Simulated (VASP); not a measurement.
# Sb2Se3 (P2_1/m) in VASP: notebook, part 2 of 2

VASP 6.6.1.

## (3) Relaxation of shape and atoms at fixed volume, PBE (29.33 Å³/atom)

This run uses another cell than the first one, of 29.33 Å³/atom.

The input, INCAR:

```
ALGO     = Normal         # electronic algorithm
EDIFF    = 1E-7           # SCF threshold, eV
EDIFFG   = -0.01          # ionic threshold
ENCUT    = 500            # plane-wave cutoff, eV
GGA      = PE             # functional
GGA_COMPAT= False        
IBRION   = 2              # ionic algorithm
ISIF     = 4              # what is computed and relaxed
ISMEAR   = 0              # smearing method
KPAR     = 4            
LASPH    = True           # aspherical terms in the spheres
LCHARG   = False          # write CHGCAR
LREAL    = False          # projectors in reciprocal space
LWAVE    = False          # write WAVECAR
NELM     = 120            # most SCF steps
NELMIN   = 4            
NSW      = 50             # ionic steps
PREC     = Accurate       # precision mode
SIGMA    = 0.02           # smearing width, eV
```

The input, KPOINTS:

```
k-points
0
Gamma
  6 10 4
```

The input, POSCAR:

```
Sb2Se3
1.0
    7.2513599201      0.0000000000      0.0343965041
    0.0000000000      4.0159618390      0.0000000000
   -0.0176546051      0.0000000000     10.0714279117
Sb Se
4 6
Direct
    0.2482991541      0.7500000000      0.9784528518
    0.0885831675      0.2500000000      0.6483633147
    0.7517008459      0.2500000000      0.0215471482
    0.9114168325      0.7500000000      0.3516366853
    0.9318141124      0.7500000000      0.8343868865
    0.4117757132      0.2500000000      0.8319388410
    0.2371258840      0.7500000000      0.4907560180
    0.0681858876      0.2500000000      0.1656131135
    0.5882242868      0.7500000000      0.1680611590
    0.7628741160      0.2500000000      0.5092439820
```

Potentials or basis: VASP PAW PBE potentials, release 64 (Sb, Se).

The run is started by

```console
$ cat potpaw_PBE.64/Sb/POTCAR potpaw_PBE.64/Se/POTCAR > POTCAR
$ mpirun -np 4 vasp_std > vasp.out
```

OUTCAR:

```text
EDIFF = 1E-7
   EDIFFG = -0.01
   ENCUT = 500
   GGA = PE
   IBRION = 2
   ISIF = 4
   ISMEAR = 0
   LASPH = True
   LREAL = False
   NELM = 120
   NELMIN = 4
   NSW = 50
   PREC = Accurate

 ion  position               nearest neighbor table
   1  0.248  0.750  0.978-   5 2.72   6 2.76   6 2.76   8 3.05   8 3.05   9 3.12
   2  0.089  0.250  0.648-  10 2.75   7 2.78   7 2.78   5 2.97   5 2.97   6 2.99
   3  0.752  0.250  0.022-   8 2.72   9 2.76   9 2.76   5 3.05   5 3.05   6 3.12
   4  0.911  0.750  0.352-   7 2.75  10 2.78  10 2.78   8 2.97   8 2.97   9 2.99
   5  0.932  0.750  0.834-   1 2.72   2 2.97   2 2.97   3 3.05   3 3.05
   6  0.412  0.250  0.832-   1 2.76   1 2.76   2 2.99   3 3.12
   7  0.237  0.750  0.491-   4 2.75   2 2.78   2 2.78
   8  0.068  0.250  0.166-   3 2.72   4 2.97   4 2.97   1 3.05   1 3.05
   9  0.588  0.750  0.168-   3 2.76   3 2.76   4 2.99   1 3.12
  10  0.763  0.250  0.509-   2 2.75   4 2.78   4 2.78

  LATTYP: Found a simple monoclinic cell.
 ALAT       =     7.2514414988
 B/A-ratio  =     0.5538156572
 C/A-ratio  =     1.3888884558
[... 433 lines left out ...]

 E-fermi :   4.1937     XC(G=0):  -8.9167

 val. band max:        4.0711830476   @ k =   0.1667   0.0000   0.2500
 cond. band min:       4.5608541999   @ k =   0.1667   0.0000   0.5000
 fundamental gap:      0.4896711522
 Fermi energy:         4.1937343213

 k-point     1 :       0.0000    0.0000    0.0000
  band No.  band energies     occupation
      1     -10.0356      2.00000
      2      -9.3341      2.00000
      3      -9.0292      2.00000
      4      -8.5562      2.00000
      5      -8.4953      2.00000
      6      -8.3870      2.00000
[... 877 lines left out ...]
     33       6.4871      0.00000
     34       6.4871      0.00000

 [... further k-points ...]

------------------------ aborting loop because EDIFF is reached ----------------------------------------

  FORCE on cell =-STRESS in cart. coord.  units (eV):
  Direction    XX          YY          ZZ          XY          YZ          ZX
  --------------------------------------------------------------------------------------
  -------------------------------------------------------------------------------------
  Total        1.5198585      1.5074332      1.4948741      0.0000000      0.0000000      0.0128027
  in kB        8.3025221      8.2346466      8.1660401      0.0000000      0.0000000      0.0699372
  external PRESSURE =       8.2344029 kB  Pullay stress =       0.0000000 kB
[... 25 lines left out ...]
  FREE ENERGIE OF THE ION-ELECTRON SYSTEM (eV)
  ---------------------------------------------------
  free  energy   TOTEN  =       -40.2279720193 eV

  energy  without entropy=      -40.2279720193  energy(sigma->0) =      -40.22797202

 reached required accuracy - stopping structural energy minimisation
```

OSZICAR:

```text
N       E                     dE             d eps       ncg     rms          rms(c)
DAV:   1     0.349257680795E+03    0.34926E+03   -0.20637E+04  5712   0.131E+03
DAV:   2    -0.207104691859E+01   -0.35133E+03   -0.34546E+03  7222   0.217E+02
[... 156 lines left out ...]
       N       E                     dE             d eps       ncg     rms          rms(c)
DAV:   1    -0.402279508413E+02   -0.22409E-04   -0.58315E-03  5718   0.311E-01    0.323E-02
DAV:   2    -0.402279753878E+02   -0.24547E-04   -0.36717E-04  7304   0.782E-02    0.130E-02
DAV:   3    -0.402279731507E+02    0.22371E-05   -0.12720E-05  7614   0.156E-02    0.877E-03
DAV:   4    -0.402279721172E+02    0.10335E-05   -0.25994E-06  7126   0.680E-03    0.348E-03
DAV:   5    -0.402279720007E+02    0.11650E-06   -0.98909E-07  7348   0.428E-03    0.129E-03
DAV:   6    -0.402279720193E+02   -0.18531E-07   -0.14403E-07  3524   0.159E-03
  17 F= -.40227972E+02 E0= -.40227972E+02  d E =-.435939E-04
```

CONTCAR:

```text
Sb2Se3
   1.00000000000000
     7.1655451568954271    0.0000000000000000    0.0699385781362113
     0.0000000000000000    4.0443864315861084    0.0000000000000000
     0.0316264362191578    0.0000000000000000   10.1208051361367897
  Sb              Se
     4     6
Direct
     0.2502843399339421    0.7500000000000000    0.9792816577374621
     0.0899484088847457    0.2500000000000000    0.6483705334631668
     0.7497156600660579    0.2500000000000000    0.0207183422625380
     0.9100515911152544    0.7500000000000000    0.3516294665368333
     0.9252095343582591    0.7500000000000000    0.8332156623073823
     0.4195297056981671    0.2500000000000000    0.8294224986737256
     0.2427860162378416    0.7500000000000000    0.4891749659217760
     0.0747904656417408    0.2500000000000000    0.1667843376926179
     0.5804702943018328    0.7500000000000000    0.1705775013262747
     0.7572139837621583    0.2500000000000000    0.5108250340782242

  0.00000000E+00  0.00000000E+00  0.00000000E+00
  0.00000000E+00  0.00000000E+00  0.00000000E+00
  0.00000000E+00  0.00000000E+00  0.00000000E+00
  0.00000000E+00  0.00000000E+00  0.00000000E+00
  0.00000000E+00  0.00000000E+00  0.00000000E+00
  0.00000000E+00  0.00000000E+00  0.00000000E+00
  0.00000000E+00  0.00000000E+00  0.00000000E+00
  0.00000000E+00  0.00000000E+00  0.00000000E+00
  0.00000000E+00  0.00000000E+00  0.00000000E+00
  0.00000000E+00  0.00000000E+00  0.00000000E+00
```

Run time: 58 min. Hardware: 4 MPI ranks of Oxide Virtual Turin-like, shared host; peak memory 0.78 GiB.

What came out:

```yaml
Free_energy: -40.2280 eV
Energy_gained_by_relaxing: 3.8 meV/atom
Ionic_steps: 17
Pressure_after_relaxing: 0.8 GPa
Largest_force_after_relaxing: 0.006 eV/Å
Band_gap_on_the_k_mesh: 0.49 eV (least direct gap 0.59 eV)
```

Forces in eV/Å, atoms in the order of the input:
```
Sb  -0.003  0.000  0.000
Sb  -0.004  0.000 -0.001
Sb   0.003  0.000  0.000
Sb   0.004  0.000  0.001
Se   0.000  0.000  0.003
Se  -0.001  0.000 -0.006
Se   0.002  0.000 -0.002
Se   0.000  0.000 -0.003
Se   0.001  0.000  0.006
Se  -0.002  0.000  0.002
```

Step by step:
```csv
step,energy change (eV),largest force (eV/Å),pressure (GPa),volume (Å³)
1,0.0000,0.2879,2.10,293.29
2,-0.0184,0.1592,1.71,293.29
3,-0.0268,0.1701,1.17,293.29
4,-0.0269,0.1543,1.22,293.29
5,-0.0324,0.0817,1.10,293.29
6,-0.0343,0.0504,0.99,293.29
7,-0.0356,0.0500,0.91,293.29
8,-0.0360,0.0377,0.93,293.29
9,-0.0369,0.0320,0.90,293.29
10,-0.0374,0.0243,0.85,293.29
11,-0.0377,0.0193,0.83,293.29
12,-0.0379,0.0220,0.81,293.29
13,-0.0380,0.0144,0.82,293.29
14,-0.0380,0.0148,0.82,293.29
15,-0.0382,0.0110,0.83,293.29
16,-0.0382,0.0109,0.83,293.29
17,-0.0382,0.0060,0.82,293.29
```

Final structure:
```xyz
10
Lattice="7.1655 0.0000 0.0699 0.0000 4.0444 0.0000 0.0316 0.0000 10.1208" Properties=species:S:1:pos:R:3 pbc="T T T"
Sb    1.8244    3.0333    9.9286
Sb    0.6650    1.0111    6.5683
Sb    5.3728    1.0111    0.2621
Sb    6.5321    3.0333    3.6224
Se    6.6560    3.0333    8.4975
Se    3.0324    1.0111    8.4238
Se    1.7552    3.0333    4.9678
Se    0.5412    1.0111    1.6932
Se    4.1648    3.0333    1.7670
Se    5.4420    1.0111    5.2229
```

Levels at points of the mesh, in eV from the valence-band top:
| k point | band 25 | band 26 | band 27 | band 28 | band 29 | band 30 | band 31 | band 32 |
| --- | --- | --- | --- | --- | --- | --- | --- | --- |
| (0.00, 0.00, 0.00) | -1.30 | -1.26 | -0.22 | -0.12 | 0.61 | 1.22 | 1.68 | 1.73 |
| (0.50, 0.00, 0.00) | -1.13 | -0.89 | -0.60 | -0.32 | 0.81 | 1.52 | 1.58 | 2.00 |
| (0.00, 0.50, 0.00) | -0.91 | -0.91 | -0.86 | -0.86 | 1.86 | 1.86 | 2.22 | 2.22 |
| (0.50, 0.50, 0.00) | -1.63 | -1.63 | -0.34 | -0.34 | 1.46 | 1.46 | 2.24 | 2.24 |
| (0.00, 0.00, 0.50) | -1.29 | -1.02 | -0.80 | -0.48 | 0.53 | 0.96 | 1.39 | 1.46 |
| (0.50, 0.00, 0.50) | -0.91 | -0.69 | -0.67 | -0.23 | 0.51 | 1.37 | 1.50 | 2.41 |
| (0.00, 0.50, 0.50) | -0.80 | -0.80 | -0.67 | -0.67 | 1.60 | 1.60 | 2.18 | 2.18 |
| (0.50, 0.50, 0.50) | -1.44 | -1.44 | -0.84 | -0.84 | 1.11 | 1.11 | 1.99 | 1.99 |

Caveat: semilocal functionals underestimate gaps, and a narrow one can read as zero; spin-orbit coupling is left out, which moves the levels of the heavy elements.
